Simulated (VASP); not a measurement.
Set up this calculation in VASP 6.6.1, as the native input.

```
Task                   : single point
Functional             : PBE
Potentials or basis    : VASP PAW PBE potentials, release 64 (Ni, Ge_d, O)
Cutoff                 : 600 eV
k mesh                 : 4 × 4 × 4
Occupations            : gaussian, width 0.1 eV
Spin                   : no spin polarisation
Dipole correction      : no
Further INCAR settings : ALGO = Normal; EDIFF = 1e-06; NBANDS = 48
```

The structure of NiGe3O4 lies in POSCAR:

```
NiGe3O4
1.0
    4.8236129612      0.0000000000      0.0000000000
   -0.7104618538      5.2410109016      0.0000000000
   -0.4206347641     -0.3497267747      5.2845760458
Ni Ge O
1 3 4
Direct
    0.9650214822      0.0051217890      0.0281837750
    0.2292499691      0.4819026751      0.9710558080
    0.6968117414      0.4984405872      0.3587094745
    0.2182569839      0.9388378211      0.5636363323
    0.0241310848      0.7218704404      0.8187869410
    0.9577379729      0.3317194732      0.1884737913
    0.0517015999      0.1945168954      0.7514833637
    0.8970891657      0.8275903186      0.3196705142
```

One way to write it, as run:

INCAR

```
ALGO = Normal
EDIFF = 1E-6
ENCUT = 600
GGA = PE
GGA_COMPAT = F
ISIF = 2
ISMEAR = 0
LASPH = T
LCHARG = T
LELF = T
LREAL = F
LVHAR = T
LWAVE = F
NBANDS = 48
NELM = 120
PREC = Accurate
SIGMA = 0.1
```

KPOINTS

```
k-points
0
Gamma
  4 4 4
```

Potentials or basis: VASP PAW PBE potentials, release 64 (Ni, Ge_d, O).

Launch:

```bash
$ cat potpaw_PBE.64/Ni/POTCAR potpaw_PBE.64/Ge_d/POTCAR potpaw_PBE.64/O/POTCAR > POTCAR
$ mpirun -np 1 vasp_std > vasp.out
```

It gave:

* Pressure: 0.1 GPa
* Largest force: 0.071 eV/Å
* Band gap on the k mesh: 0.43 eV (least direct gap 0.58 eV)

Caveat: the run has no spin polarisation.

Wall time 5.7 min on 1 thread of Oxide Virtual Turin-like Processor, with other jobs on the host, peak memory 0.36 GiB.
